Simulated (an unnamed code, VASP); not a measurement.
# One calculation of Te2Mo, two programs

File POSCAR:

```
Te2Mo
1.0
    3.5636797614      0.0000000000      0.0000000000
   -1.7818398807      3.1170995764      0.0000000000
    0.0000000000      0.0000000000     14.7197071926
Te Mo
4 2
Direct
    0.3333333333      0.6666666667      0.6284395073
    0.6666666667      0.3333333333      0.1284395073
    0.3333333333      0.6666666667      0.8715604927
    0.6666666667      0.3333333333      0.3715604927
    0.3333333333      0.6666666667      0.2500000000
    0.6666666667      0.3333333333      0.7500000000
```

File INCAR.step1:

```
PREC = Accurate
ENCUT = 520
ISMEAR = 0
SIGMA = 0.05
LREAL = False
LASPH = True
NELM = 150
ISPIN = 2
MAGMOM = 0 0 0 0 0.05 0.05
LMAXMIX = 4
NBANDS = 39
GGA = PE
ALGO = Normal
EDIFF = 1E-4
LWAVE = True
LCHARG = False
KPAR = 4
```

INCAR.step2

```
PREC = Accurate
ENCUT = 520
EDIFF = 1E-6
ISMEAR = 0
SIGMA = 0.05
LREAL = False
LASPH = True
NELM = 150
ALGO = Normal
ISIF = 2
LWAVE = False
LCHARG = False
ISPIN = 2
MAGMOM = 0 0 0 0 0.05 0.05
LORBIT = 11
LMAXMIX = 4
METAGGA = R2SCAN
LMIXTAU = True
NBANDS = 39
ISTART = 1
KPAR = 4
```

Contents of KPOINTS:

```
regular mesh
0
Gamma
  8 8 2
```

Input for the unnamed code:

```yaml
crystal:
  lattice:
    - [3.5636797614, 0.0, 0.0]
    - [-1.7818398807, 3.1170995764, 0.0]
    - [0.0, 0.0, 14.7197071926]
  atoms:
    - { symbol: Te, position: [0.3333333333, 0.6666666667, 0.6284395073] }
    - { symbol: Te, position: [0.6666666667, 0.3333333333, 0.1284395073] }
    - { symbol: Te, position: [0.3333333333, 0.6666666667, 0.8715604927] }
    - { symbol: Te, position: [0.6666666667, 0.3333333333, 0.3715604927] }
    - { symbol: Mo, position: [0.3333333333, 0.6666666667, 0.25], spin: 0.05 }
    - { symbol: Mo, position: [0.6666666667, 0.3333333333, 0.75], spin: 0.05 }
basis:
  ecutwfc: 500
  ecutrho_ratio: 4
kpoints:
  mp_grid: { grid: [8, 8, 2] }
hamiltonian:
  xc: r2scan
scf:
  occupations: { method: gaussian, width: 0.05 }
output:
  forces: true
  stress: true
  eigenvalues: true
  populations: true
magnetization:
  spin_polarized: true
```

Change from the starting cell: strain e2 = +0.01, atoms carried along.

Alike in both runs: task single point; functional r2SCAN; k mesh 8 × 8 × 2; occupations gaussian, width 0.05 eV; collinear spin.

```csv
,VASP,unnamed code
version,VASP 6.6.1,unnamed code
potentials or method,"VASP PAW PBE potentials, release 64 (Te, Mo_sv)","scalar-relativistic, plane waves, PAW"
plane-wave cutoff (eV),520,500
valence electrons in the cell,52,92
```

|  | VASP | unnamed code | unnamed code less VASP |
| --- | --- | --- | --- |
| gap on the k mesh at the Fermi level (eV) | 1.09 | 1.09 | +0.007 |
| least direct gap on the mesh (eV) | 1.22 | 1.22 | -0.003 |
| pressure (GPa) | -0.7 | -0.8 | -0.10 |
| traceless stress, the component that is largest in VASP (GPa) | -0.61 | -0.59 | +0.027 |
| rms of the force components (eV/Å) | 0.037 | 0.047 | +0.0098 |
| net moment per atom (μB) | 0.00 | 0.00 | 0.000 |

VASP's potentials were made for PBE, not for r2SCAN. Atom by atom the forces differ by 0.012 eV/Å (rms over components). The functional is the same, so the differences come from potentials, cutoffs and numerics. VASP's potentials hold 52 valence electrons a cell and the unnamed code's 92, so a difference there can come from the potentials and not from the codes. The unnamed code's warnings: seeded moment not kept, stability check not made.

Spin-orbit coupling is off throughout.

Run times:

- unnamed code: 38 s of wall time on 4 threads of an Arm Neoverse V1, started by `dft run input.yaml --threads 4 --pin off --max-ram 7168MiB --backend cpu --events-out ev --progress --plain --runs-dir out`.

Each run was timed once on a shared host, so it is rough. A run may also have computed things that aren't shown. The unnamed code was a development build.
